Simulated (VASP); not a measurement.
A run of VASP 6.6.1 is set up as follows.

Contents of INCAR:

```
PREC     = Accurate       # precision mode
ENCUT    = 600            # plane-wave cutoff, eV
EDIFF    = 1E-7           # SCF threshold, eV
ISMEAR   = -1             # smearing method
SIGMA    = 0.15           # smearing width, eV
LREAL    = False          # projectors in reciprocal space
LASPH    = True           # aspherical terms in the spheres
NELM     = 100            # most SCF steps
ALGO     = Fast           # electronic algorithm
ISIF     = 3              # what is computed and relaxed
LWAVE    = False          # write WAVECAR
LCHARG   = False          # write CHGCAR
GGA      = PE             # functional
IBRION   = 2              # ionic algorithm
NSW      = 80             # ionic steps
EDIFFG   = -0.001         # ionic threshold
```

File KPOINTS:

```
Automatic mesh
0
Gamma
  12 12 8
```

Contents of POSCAR:

```
Mg
1.0
    3.2144004115      0.0000000000      0.0000000000
   -1.6072002058      2.7837524143      0.0000000000
    0.0000000000      0.0000000000      5.1240376355
Mg
2
Direct
    0.3333333333      0.6666666667      0.2500000000
    0.6666666667      0.3333333333      0.7500000000
```

Potentials or basis: VASP PAW PBE potentials, release 64 (Mg).

The run is started by

```bash
$ cat potpaw_PBE.64/Mg/POTCAR > POTCAR
$ mpirun -np 1 vasp_std > vasp.out
```

Question: What does it give for the space group after relaxing (to 0.1 Å)?

Answer: P6_3/mmc (No. 194).

Question: Estimate the band gap on the k mesh.

Answer: Zero (bands 2 and 3 overlap by 2.11 eV).

Question: Predict the relaxed cell.

Answer: a = 3.206 Å, b = 3.206 Å, c = 5.148 Å, α = 90.00°, β = 90.00°, γ = 120.00°.

Question: What does it give for the relaxed volume?

Answer: 22.91 Å³/atom.

Step by step:
```csv
step,energy change (eV),largest force (eV/Å),pressure (GPa),volume (Å³)
1,0.0000,0.0000,-0.02,45.85
2,-0.0001,0.0000,-0.01,45.83
3,-0.0002,0.0000,0.02,45.80
4,-0.0002,0.0000,0.02,45.80
5,-0.0002,0.0000,0.00,45.82
```

Cost: the PBE cell relaxation behind this (2 atoms in its input) took 2.2 min of wall time on one MPI rank of Intel Xeon (Emerald Rapids). The host was shared with other jobs.
